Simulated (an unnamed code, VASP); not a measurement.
# One calculation of ZrO2, two programs

Contents of INCAR:

```
SYSTEM = ZrO2
ALGO     = Normal         ! electronic algorithm
EDIFF    = 1E-6           ! SCF threshold, eV
ENCUT    = 600            ! plane-wave cutoff, eV
GGA      = PS             ! functional
GGA_COMPAT= .FALSE.      
ISIF     = 2              ! what is computed and relaxed
ISMEAR   = -1             ! smearing method
LASPH    = .TRUE.         ! aspherical terms in the spheres
LCHARG   = .TRUE.         ! write CHGCAR
LELF     = .TRUE.         ! ELF
LREAL    = .FALSE.        ! projectors in reciprocal space
LVHAR    = .TRUE.       
LWAVE    = .FALSE.        ! write WAVECAR
NBANDS   = 33             ! bands
NELM     = 120            ! most SCF steps
PREC     = Accurate       ! precision mode
SIGMA    = 0.05           ! smearing width, eV
```

Contents of KPOINTS:

```
k-points
0
G
  9 9 9
  0 0 0
```

File POSCAR:

```
ZrO2
1.0
   -1.9941279402      1.9941279402      5.3100072128
    1.9941279402     -1.9941279402      5.3100072128
    1.9941279402      1.9941279402     -5.3100072128
Zr O
2 4
Direct
    0.7500000000      0.2500000000      0.5000000000
    0.0000000000      0.0000000000      0.0000000000
    0.5483924700      0.0483924700      0.5000000000
    0.9516075300      0.4516075300      0.5000000000
    0.2016075300      0.2016075300      0.0000000000
    0.7983924700      0.7983924700      0.0000000000
```

The input input.yaml:

```yaml
crystal:
  lattice:
    - [-1.9941279402, 1.9941279402, 5.3100072128]
    - [1.9941279402, -1.9941279402, 5.3100072128]
    - [1.9941279402, 1.9941279402, -5.3100072128]
  atoms:
    - { symbol: Zr, position: [0.75, 0.25, 0.5] }
    - { symbol: Zr, position: [0.0, 0.0, 0.0] }
    - { symbol: O, position: [0.54839247, 0.04839247, 0.5] }
    - { symbol: O, position: [0.95160753, 0.45160753, 0.5] }
    - { symbol: O, position: [0.20160753, 0.20160753, 0.0] }
    - { symbol: O, position: [0.79839247, 0.79839247, 0.0] }
kpoints:
  mp_grid: { grid: [9, 9, 9] }
scf:
  occupations: { method: fermi_dirac, width: 0.05 }
hamiltonian:
  xc: pbesol
  pseudopotentials: { kind: all_electron, lapw: { basis_error: 0.002 } }
output:
  forces: true
  stress: true
  eigenvalues: true
```

Change from the starting cell: volume scaled by 0.98.

Alike in both runs: task single point; functional PBEsol; k mesh 9 × 9 × 9; occupations fermi-dirac, width 0.05 eV; no spin polarisation.

|  | VASP | unnamed code |
| --- | --- | --- |
| version | VASP 6.6.1 | unnamed code |
| potentials or method | VASP PAW PBE potentials, release 64 (Zr_sv, O), cutoff 600 eV | all-electron LAPW, scalar-relativistic |

|  | VASP | unnamed code | unnamed code less VASP |
| --- | --- | --- | --- |
| gap on the k mesh at the Fermi level (eV) | 3.92 | 3.92 | +0.002 |
| least direct gap on the mesh (eV) | 4.13 | 4.14 | +0.002 |
| pressure (GPa) | 1.8 | 1.5 | -0.29 |
| traceless stress, the component that is largest in VASP (GPa) | -0.11 | -0.12 | -0.007 |

VASP's potentials were made for PBE, not for PBEsol. The unnamed code ran all-electron here, and VASP with PAW potentials.

How long it took:

- unnamed code: 26 s of wall time on 4 threads of an Arm Neoverse V2, started by `dft run input.yaml --threads 4 --pin off --max-ram 12288MiB --backend cpu --events-out ev --progress --plain --runs-dir out`.

Each run was timed once on a shared host, so it is rough. A run may also have computed things that aren't shown. The unnamed code was a development build. These times show the scale of the cost.
